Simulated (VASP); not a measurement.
Set up this calculation in VASP 6.6.1, as the native input.

| Item | Value |
| --- | --- |
| Task | single point |
| Functional | PBE |
| Potentials or basis | VASP PAW PBE potentials, release 64 (Zn, Cd, O) |
| Cutoff | 600 eV |
| k mesh | 12 × 12 × 6 |
| Occupations | fermi-dirac, width 0.15 eV |
| Spin | no spin polarisation |
| Dipole correction | no |
| Further INCAR settings | ALGO = Normal; EDIFF = 1e-06; NBANDS = 36 |

The structure of ZnCd2O3 lies in POSCAR:

```
ZnCd2O3
1.0
    3.2588484567      0.0000000000      0.0000000000
   -1.6294242284      2.8222455506      0.0000000000
    0.0000000000      0.0000000000      8.0703751501
Zn Cd O
1 2 3
Direct
    0.0000000000      0.0000000000      0.0000000000
    0.3333333333      0.6666666667      0.6762175625
    0.6666666667      0.3333333333      0.3237824375
    0.6666666667      0.3333333333      0.8557687226
    0.0000000000      0.0000000000      0.5000000000
    0.3333333333      0.6666666667      0.1442312774
```

The input as run:

INCAR

```
SYSTEM = ZnCd2O3
PREC = Accurate
ENCUT = 600
EDIFF = 1E-6
ISMEAR = -1
SIGMA = 0.15
LREAL = .FALSE.
LASPH = .TRUE.
NELM = 120
ALGO = Normal
ISIF = 2
LWAVE = .FALSE.
LCHARG = .TRUE.
GGA = PE
LELF = .TRUE.
LVHAR = .TRUE.
NBANDS = 36
GGA_COMPAT = .FALSE.
```

KPOINTS

```
regular mesh
0
G
  12 12 6
  0 0 0
```

Potentials or basis: VASP PAW PBE potentials, release 64 (Zn, Cd, O).

Launch:

```bash
$ cat potpaw_PBE.64/Zn/POTCAR potpaw_PBE.64/Cd/POTCAR potpaw_PBE.64/O/POTCAR > POTCAR
$ mpirun -np 1 vasp_std > vasp.out
```

It gave:

```
Pressure               : 0.9 GPa
Largest force          : 0.044 eV/Å
Band gap on the k mesh : zero (bands 27 and 28 overlap by 0.26 eV)
```

Caveat: semilocal functionals underestimate gaps, and a narrow one can read as zero.

Run time: 8.3 min on 1 thread of Oxide Virtual Turin-like Processor, with other jobs on the host, peak memory 0.39 GiB.
